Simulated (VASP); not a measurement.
# CSO in VASP: single point with r2SCAN+D3(BJ)

Aim: the single point of CSO with r2SCAN+D3(BJ).

Program: VASP 6.6.1. These are calculated values, not measurements. Logs are shortened: lines on timing, memory, paths and dates and some standing lists are left out, and cuts for length are marked.

## (1) The cell of the first run

The cell holds a disordered packing, 36 atoms: a = 10.309 Å, b = 10.309 Å, c = 10.309 Å, α = 90.00°, β = 90.00°, γ = 90.00°.

## (2) Single point, r2SCAN+D3(BJ)

POSCAR reads:

```
CSO
1.0
   10.3090190000      0.0000000000      0.0000000000
    0.0000000000     10.3090190000      0.0000000000
    0.0000000000      0.0000000000     10.3090190000
O C S
12 12 12
Direct
    0.4232888641      0.1394523964      0.7407716995
    0.9621249063     -0.0022854777      1.0418443762
    0.9506181383      0.4786472798      0.3974005383
    0.0535783301      0.2594313249      0.1719901380
    0.6769580738      0.8996905961      0.4929983403
    0.4838208997      0.6690748591      0.1474462468
    0.3118161132      0.3993692983      0.5558180691
    0.6856505606      0.4277098824      0.6911128506
    0.2411591920      0.4931393870      0.2715799355
    0.7138388922      0.2123770670     -0.0466272843
    0.2858396755      0.8262970043      0.4387383409
    0.0529116764      0.7752362947      0.8435962466
    0.3997287296      0.1437843564      0.8506698905
    0.9884635824      0.0512191092      0.9464193431
    0.9291908369      0.3766432149      0.4394222408
    0.1286964359      0.2041020478      0.2347722726
    0.6808659559      0.8590834762      0.5976650473
    0.5488958650      0.7603683427      0.1379783091
    0.2319884455      0.4304655290      0.6283254011
    0.6032315014      0.4528637082      0.7632979378
    0.1917621257      0.5769626784      0.2151472702
    0.6939186783      0.2486050128      0.0581290027
    0.1762227543      0.8260585468      0.4640179630
    0.1613698819      0.7928065927      0.8198300460
    0.3676462921      0.1494012698      0.9982987503
    1.0241366824      0.1238758737      0.8188423422
    0.9003883122      0.2394460244      0.4954922223
    0.2296797353      0.1295360466      0.3184285811
    0.6872955225      0.8045474462      0.7385979057
    0.6370782189      0.8825356003      0.1255583162
    0.1241824152      0.4721791108      0.7260707291
    0.4930188231      0.4879333798      0.8610751941
    0.1244679958      0.6894316053      0.1397938464
    0.6668518841      0.2964824992      0.1987551903
    0.0290677715      0.8250679259      0.4977822943
    0.3072069319      0.8155422905      0.7883381063
```

INCAR.step1 reads:

```
PREC = Accurate
ENCUT = 1100
ISMEAR = -1
SIGMA = 0.02
LREAL = Auto
LASPH = T
NELM = 120
NBANDS = 120
GGA = PE
ALGO = Normal
EDIFF = 1E-5
LWAVE = T
LCHARG = F
GGA_COMPAT = F
```

INCAR.step2 reads:

```
PREC = Accurate
ENCUT = 1100
EDIFF = 1E-6
ISMEAR = -1
SIGMA = 0.02
LREAL = Auto
LASPH = T
NELM = 120
ALGO = Normal
ISIF = 2
LWAVE = F
LCHARG = T
METAGGA = R2SCAN
LMIXTAU = T
IVDW = 12
VDW_S6 = 1.0
VDW_S8 = 0.78981345
VDW_A1 = 0.49484001
VDW_A2 = 5.73083694
LELF = T
LVHAR = T
NBANDS = 120
ISTART = 1
GGA_COMPAT = F
```

KPOINTS reads:

```
Automatic mesh
0
Gamma
  1 1 1
```

Potentials or basis: VASP PAW PBE potentials, release 64 (O_h, C_h, S).

Launch:

```
cat potpaw_PBE.64/O_h/POTCAR potpaw_PBE.64/C_h/POTCAR potpaw_PBE.64/S/POTCAR > POTCAR
cp INCAR.step1 INCAR
mpirun -np 1 vasp_gam > vasp.out
cp INCAR.step2 INCAR
mpirun -np 1 vasp_gam > vasp.out
```

OUTCAR:

```text
PREC = Accurate
   ENCUT = 1100
   EDIFF = 1E-6
   ISMEAR = -1
   LREAL = Auto
   LASPH = T
   NELM = 120
   ISIF = 2
   METAGGA = R2SCAN
   IVDW = 12
   ISTART = 1
 IVDW          = 12

 ion  position               nearest neighbor table
   1  0.423  0.139  0.741-  13 1.16
   2  0.962  0.998  0.042-  14 1.16
   3  0.951  0.479  0.397-  15 1.16
   4  0.054  0.259  0.172-  16 1.16
   5  0.677  0.900  0.493-  17 1.16
   6  0.484  0.669  0.147-  18 1.16
   7  0.312  0.399  0.556-  19 1.16
   8  0.686  0.428  0.691-  20 1.16
   9  0.241  0.493  0.272-  21 1.16
  10  0.714  0.212  0.953-  22 1.16
  11  0.286  0.826  0.439-  23 1.16
  12  0.053  0.775  0.844-  24 1.16
  13  0.400  0.144  0.851-   1 1.16  25 1.56
  14  0.988  0.051  0.946-   2 1.16  26 1.56
  15  0.929  0.377  0.439-   3 1.16  27 1.56
  16  0.129  0.204  0.235-   4 1.16  28 1.56
  17  0.681  0.859  0.598-   5 1.16  29 1.56
  18  0.549  0.760  0.138-   6 1.16  30 1.56
  19  0.232  0.430  0.628-   7 1.16  31 1.56
  20  0.603  0.453  0.763-   8 1.16  32 1.56
  21  0.192  0.577  0.215-   9 1.16  33 1.56
  22  0.694  0.249  0.058-  10 1.16  34 1.56
  23  0.176  0.826  0.464-  11 1.16  35 1.56
  24  0.161  0.793  0.820-  12 1.16  36 1.56
  25  0.368  0.149  0.998-  13 1.56
  26  0.024  0.124  0.819-  14 1.56
  27  0.900  0.239  0.495-  15 1.56
  28  0.230  0.130  0.318-  16 1.56
  29  0.687  0.805  0.739-  17 1.56
  30  0.637  0.883  0.126-  18 1.56
  31  0.124  0.472  0.726-  19 1.56
  32  0.493  0.488  0.861-  20 1.56
  33  0.124  0.689  0.140-  21 1.56
  34  0.667  0.296  0.199-  22 1.56
  35  0.029  0.825  0.498-  23 1.56
  36  0.307  0.816  0.788-  24 1.56

  LATTYP: Found a simple cubic cell.
 ALAT       =    10.3090190000

  Lattice vectors:

 A1 = (  10.3090190000,   0.0000000000,   0.0000000000)
 A2 = (   0.0000000000,  10.3090190000,   0.0000000000)
 A3 = (   0.0000000000,   0.0000000000,  10.3090190000)

Analysis of symmetry for initial positions (statically):
=====================================================================
 Subroutine PRICEL returns:
 Original cell was already a primitive cell.

 Routine SETGRP: Setting up the symmetry group for a
 simple cubic supercell.

 Subroutine GETGRP returns: Found  1 space group operations
 (whereof  1 operations were pure point group operations)
 out of a pool of 48 trial point group operations.

The static configuration has the point symmetry C_1 .

Analysis of symmetry for dynamics (positions and initial velocities):
=====================================================================
 Subroutine PRICEL returns:
 Original cell was already a primitive cell.

 Routine SETGRP: Setting up the symmetry group for a
 simple cubic supercell.

 Subroutine GETGRP returns: Found  1 space group operations
 (whereof  1 operations were pure point group operations)
 out of a pool of 48 trial point group operations.

The dynamic configuration has the point symmetry C_1 .

 Subroutine INISYM returns: Found  1 space group operations
 (whereof  1 operations are pure point group operations),
 and found     1 'primitive' translations

----------------------------------------------------------------------------------------

                                     Primitive cell

  volume of cell :    1095.6000

  direct lattice vectors                    reciprocal lattice vectors
    10.309019000  0.000000000  0.000000000     0.097002440  0.000000000  0.000000000
     0.000000000 10.309019000  0.000000000     0.000000000  0.097002440  0.000000000
     0.000000000  0.000000000 10.309019000     0.000000000  0.000000000  0.097002440

  length of vectors
    10.309019000 10.309019000 10.309019000     0.097002440  0.097002440  0.097002440

  position of ions in fractional coordinates (direct lattice)
     0.423288864  0.139452396  0.740771700
     0.962124906  0.997714522  0.041844376
     0.950618138  0.478647280  0.397400538
     0.053578330  0.259431325  0.171990138
     0.676958074  0.899690596  0.492998340
     0.483820900  0.669074859  0.147446247
[... 28 lines left out ...]
     0.029067772  0.825067926  0.497782294
     0.307206932  0.815542290  0.788338106

  ion indices of the primitive-cell ions
   primitive index   ion index
                 1           1
                 2           2
                 3           3
                 4           4
                 5           5
                 6           6
[... 28 lines left out ...]
                35          35
                36          36

----------------------------------------------------------------------------------------

 KPOINTS: Automatic mesh

Automatic generation of k-mesh.
 Grid dimensions read from file:
 generate k-points for:    1    1    1

 Generating k-lattice:

  Cartesian coordinates                     Fractional coordinates (reciprocal lattice)
     0.097002440  0.000000000  0.000000000     1.000000000  0.000000000  0.000000000
     0.000000000  0.097002440  0.000000000     0.000000000  1.000000000  0.000000000
     0.000000000  0.000000000  0.097002440     0.000000000  0.000000000  1.000000000

  Length of vectors
     0.097002440  0.097002440  0.097002440

  Shift w.r.t. Gamma in fractional coordinates (k-lattice)
     0.000000000  0.000000000  0.000000000

 Subroutine IBZKPT returns following result:
 ===========================================

 Found      1 irreducible k-points:

 Following reciprocal coordinates:
            Coordinates               Weight
  0.000000  0.000000  0.000000      1.000000
   k-points           NKPTS =      1   k-points in BZ     NKDIM =      1   number of bands    NBANDS=    120
   number of dos      NEDOS =    301   number of ions     NIONS =     36
   total plane-waves  NPLWV = ******
   dimension x,y,z NGX =   112 NGY =  112 NGZ =  112
   dimension x,y,z NGXF=   224 NGYF=  224 NGZF=  224
   ions per type =              12  12  12
   NGX,Y,Z   is equivalent  to a cutoff of  18.06, 18.06, 18.06 a.u.
   NGXF,Y,Z  is equivalent  to a cutoff of  36.12, 36.12, 36.12 a.u.
 SYSTEM =  unknown system
   PREC   = accura    normal or accurate (medium, high low for compatibility)
   ISTART =      1    job   : 0-new  1-cont  2-samecut
   ICHARG =      0    charge: 1-file 2-atom 10-const
   ISPIN  =      1    spin polarized calculation?
   LNONCOLLINEAR =      F non collinear calculations
   LSORBIT =      F    spin-orbit coupling
   LASPH  =      T    aspherical Exc in radial PAW
   ENCUT  = 1100.0 eV  80.85 Ry    8.99 a.u.  27.88 27.88 27.88*2*pi/ulx,y,z
   NELM   =    120;   NELMIN=  2; NELMDL=  0     # of ELM steps
   EDIFF  = 0.1E-05   stopping-criterion for ELM
   LREAL  =      T    real-space projection
   EDIFFG = 0.1E-04   stopping-criterion for IOM
   NSW    =      0    number of steps for IOM
   IBRION =     -1    ionic relax: 0-MD 1-quasi-New 2-CG
   NFREE  =      0    steps in history (QN), initial steepest desc. (CG)
   ISIF   =      2    stress and relaxation
   ISYM   =      2    0-nonsym 1-usesym 2-fastsym
   POTIM  = 0.5000    time-step for ionic-motion
   TEBEG  =    0.0;   TEEND  =   0.0 temperature during run
   PSTRESS=    0.0 pullay stress
   NELECT =     192.0000    total number of electrons
   NUPDOWN=      -1.0000    fix difference up-down
   EMIN   =  10.00;   EMAX   =-10.00  energy-range for DOS
   EFERMI =   0.00;   METHOD = LEGACY
   ISMEAR =    -1;   SIGMA  =   0.02  broadening in eV -4-tet -1-fermi 0-gaus
   EFERMI_NEDOS =   21; number of points for ismear=-14 and -15
   IALGO  =     38    algorithm
   IMIX   =      4    mixing-type and parameters
     AMIX     =   0.40;   BMIX     =  1.00
     AMIX_MAG =   1.60;   BMIX_MAG =  1.00
  volume/ion in A,a.u.               =      30.43       205.37
  Fermi-wavevector in a.u.,A,eV,Ry     =   0.916132  1.731238 11.419332  0.839297
  Thomas-Fermi vector in A             =   2.040952
   LORBIT       =      0    0 simple, 1 ext, 2 COOP (PROOUT), +10 PAW based schemes
   METAGGA = R2SCAN    functional components
   LHFCALC =     F    Hartree Fock is set to
   AEXX    =    0.0000 exact exchange contribution
   IVDW    =    12    specifies the selected vdW correction
   LEPSILON=     F    determine dielectric tensor
   LRPA    =     F    only Hartree local field effects (RPA)
 non-spin polarized calculation
  energy-cutoff  :     1100.00
  volume of cell :     1095.60
 maximum number of plane-waves:     45440
 NGX is ok and might be reduce to   112
   NGX = 55   NGY = 55   NGZ = 55

 number of electron     192.0000000 magnetization

 Free energy of the ion-electron system (eV)
  ---------------------------------------------------
  ext. energy  EPLUGINS =         0.00000000
  ---------------------------------------------------
  free energy    TOTEN  =      -307.34851425 eV

  energy without entropy =     -307.34851425  energy(sigma->0) =     -307.34851425

 E-fermi :  -2.9087     XC(G=0):  -6.0461

 val. band max:       -3.4402004234   @ k =   0.0000   0.0000   0.0000
 cond. band min:       1.8492172248   @ k =   0.0000   0.0000   0.0000
 fundamental gap:      5.2894176482
 Fermi energy:        -2.9086705736

 k-point     1 :       0.0000    0.0000    0.0000
  band No.  band energies     occupation
      1     -26.2768      2.00000
      2     -26.2556      2.00000
      3     -26.2032      2.00000
      4     -26.1783      2.00000
      5     -26.1664      2.00000
      6     -26.1636      2.00000
[... 100 lines left out ...]
    107       2.1567      0.00000
    108       2.1962      0.00000
 [bands above 108 left out]

------------------------ aborting loop because EDIFF is reached ----------------------------------------

 Edisp (eV)   -1.34616

 E8    (eV) :    -0.3133

  FORCE on cell =-STRESS in cart. coord.  units (eV):
  Direction    XX          YY          ZZ          XY          YZ          ZX
  --------------------------------------------------------------------------------------
  -------------------------------------------------------------------------------------
  Total      -4.30490    -3.34851    -4.15786     0.12793     0.54322     0.83505
  in kB      -6.29537    -4.89678    -6.08034     0.18708     0.79439     1.22115
  external pressure =       -5.76 kB  Pullay stress =        0.00 kB

 VOLUME and BASIS-vectors are now :
 -----------------------------------------------------------------------------
  energy-cutoff  :     1100.00
  volume of cell :     1095.60
      direct lattice vectors                 reciprocal lattice vectors
    10.309019000  0.000000000  0.000000000     0.097002440  0.000000000  0.000000000
     0.000000000 10.309019000  0.000000000     0.000000000  0.097002440  0.000000000
     0.000000000  0.000000000 10.309019000     0.000000000  0.000000000  0.097002440

 POSITION                                       TOTAL-FORCE (eV/Angst)
 -----------------------------------------------------------------------------------
      4.36369      1.43762      7.63663        -0.020259      0.022991      0.150971
      9.91856     10.28546      0.43137         0.022465      0.054819     -0.111904
      9.79994      4.93438      4.09681        -0.002041     -0.050786      0.024233
      0.55234      2.67448      1.77305         0.048121     -0.002500      0.023214
      6.97877      9.27493      5.08233         0.004296     -0.008850      0.076479
      4.98772      6.89751      1.52003         0.065417      0.117580     -0.009274
[... 28 lines left out ...]
      0.29966      8.50564      5.13165         0.287241      0.023529     -0.068804
      3.16700      8.40744      8.12699        -0.238064     -0.044518      0.059778
 -----------------------------------------------------------------------------------
    total drift:                                0.006195     -0.024380     -0.001434

  FREE ENERGIE OF THE ION-ELECTRON SYSTEM (eV)
  ---------------------------------------------------
  free  energy   TOTEN  =      -308.6946770966 eV

  energy  without entropy=     -308.6946770966  energy(sigma->0) =     -308.69467710
```

Run time: 37 min. Hardware: 1 thread of Intel Xeon Platinum 8375C at 2.90GHz (Ice Lake), shared host; peak memory 2.6 GiB.

Results:

```
Free energy                : -308.6947 eV
Pressure                   : -0.6 GPa
Largest force              : 0.389 eV/Å
Band gap on the k mesh     : 5.29 eV
Dispersion energy per atom : -0.037 eV
```

Forces on the atoms (eV/Å):
```
O   -0.020  0.023  0.151
O    0.022  0.055 -0.112
O   -0.002 -0.051  0.024
O    0.048 -0.003  0.023
O    0.004 -0.009  0.076
O    0.065  0.118 -0.009
O   -0.035  0.020  0.069
O   -0.167  0.054  0.125
O   -0.077  0.148 -0.102
O   -0.030  0.041  0.115
O   -0.119 -0.010  0.012
O    0.046  0.026 -0.020
C   -0.043  0.023  0.135
C    0.041  0.124 -0.182
C   -0.064 -0.199  0.089
C    0.100 -0.094  0.090
C    0.005 -0.082  0.220
C    0.123  0.190 -0.005
C   -0.160  0.065  0.156
C   -0.118  0.043  0.101
C   -0.063  0.096 -0.060
C   -0.034  0.076  0.235
C   -0.167 -0.021  0.046
C    0.198  0.018 -0.050
S    0.079 -0.036 -0.304
S   -0.091 -0.183  0.272
S    0.051  0.213 -0.102
S   -0.135  0.126 -0.113
S   -0.007  0.138 -0.268
S   -0.200 -0.307  0.003
S    0.220 -0.115 -0.212
S    0.301 -0.089 -0.230
S    0.133 -0.268  0.182
S    0.047 -0.112 -0.348
S    0.287  0.024 -0.069
S   -0.238 -0.045  0.060
```

Levels at points of the mesh, in eV from the valence-band top:
| k point | band 92 | band 93 | band 94 | band 95 | band 96 | band 97 | band 98 | band 99 | band 100 | band 101 |
| --- | --- | --- | --- | --- | --- | --- | --- | --- | --- | --- |
| (0.00, 0.00, 0.00) | -0.17 | -0.14 | -0.12 | -0.07 | 0.00 | 5.29 | 5.31 | 5.32 | 5.42 | 5.44 |

Caveat: the k points lie up to 0.61 Å⁻¹ apart; the PAW data sets were made with another functional, which shifts forces and pressure a little.
